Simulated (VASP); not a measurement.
Input of a VASP 6.6.1 run:

The input INCAR:

```
ALGO     = Normal         # electronic algorithm
EDIFF    = 1E-6           # SCF threshold, eV
ENCUT    = 600            # plane-wave cutoff, eV
GGA      = PE             # functional
GGA_COMPAT= F            
ISIF     = 2              # what is computed and relaxed
ISMEAR   = 0              # smearing method
LASPH    = T              # aspherical terms in the spheres
LCHARG   = F              # write CHGCAR
LMAXMIX  = 4              # l up to which the mixer works
LNONCOLLINEAR= T              # non-collinear magnetism
LORBIT   = 11             # projections on sites
LORBMOM  = T            
LREAL    = F              # projectors in reciprocal space
LSORBIT  = T              # spin-orbit coupling
LWAVE    = F              # write WAVECAR
MAGMOM   = 0 0 0 0 0 0    # initial moments
NBANDS   = 29             # bands
NELM     = 200            # most SCF steps
PREC     = Accurate       # precision mode
SIGMA    = 0.05           # smearing width, eV
```

File KPOINTS:

```
k-points
0
Gamma
  14 14 14
```

File POSCAR:

```
NbC
1.0
    0.0000000000      2.2453063872      2.2453063872
    2.2453063872      0.0000000000      2.2453063872
    2.2453063872      2.2453063872      0.0000000000
Nb C
1 1
Direct
    0.0000000000      0.0000000000      0.0000000000
    0.5000000000      0.5000000000      0.5000000000
```

Potentials or basis: VASP PAW PBE potentials, release 64 (Nb_sv, C).

The run is started by

```console
$ cat potpaw_PBE.64/Nb_sv/POTCAR potpaw_PBE.64/C/POTCAR > POTCAR
$ mpirun -np 1 vasp_ncl > vasp.out
```

Task: What does it give for the pressure?

Result: -1.7 GPa.

Task: Estimate the net moment.

Result: 0.00 μB per cell.

Moments on the atoms (μB; x, y, z):
```
Nb  0.00 0.00 0.00
C   0.00 0.00 0.00
```

Run time: the PBE single point with spin-orbit coupling behind this (2 atoms in its input) took 5.9 min of wall time on one MPI rank of virtual AMD Turin. The host was shared with other jobs, which can slow a run.
